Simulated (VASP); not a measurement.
Ga: electric field gradients with PBE

Ga:

```xyz
1
Lattice="2.7353 0.0000 0.0000 0.0000 2.7353 0.0000 0.0000 0.0000 2.7353" Properties=species:S:1:pos:R:3 pbc="T T T"
Ga    0.0000    0.0000    0.0000
```

This cell differs from its parent crystal: volume scaled by 1.02.

```json
{"Program": "VASP 6.6.1", "Task": "electric field gradients", "Functional": "PBE", "Potentials or basis": "VASP PAW PBE potentials, release 64 (Ga_d)", "Cutoff": "520 eV", "k mesh": "16 × 16 × 16", "Occupations": "fermi-dirac, width 0.08 eV", "Spin": "no spin polarisation", "Dipole correction": "no", "Further INCAR settings": "ALGO = Normal; EDIFF = 1e-08; NBANDS = 12"}
```

```yaml
Pressure: -0.8 GPa
```

Levels at points of the mesh, in eV from the Fermi level:
```tsv
k point	band 3	band 4	band 5	band 6	band 7	band 8	band 9	band 10
(0.00, 0.00, 0.00)	-14.61	-14.61	-14.61	-10.44	8.80	8.80	8.80	11.74
(0.50, 0.00, 0.00)	-14.75	-14.75	-14.60	-6.18	-4.01	12.14	12.14	15.37
(0.50, 0.50, 0.00)	-14.73	-14.73	-14.48	-1.75	-0.65	-0.65	4.21	15.53
(0.50, 0.50, 0.50)	-14.93	-14.48	-14.48	2.57	2.57	2.57	3.50	8.12
```

Run time: 15 s on 1 thread of Intel(R) Xeon(R) 6975P-C (Granite Rapids) (shared host), peak memory 0.14 GiB.

Caveat: without QUAD_EFG the Cq values of the log hold for a quadrupole moment of 1 mb, not for the nuclei.
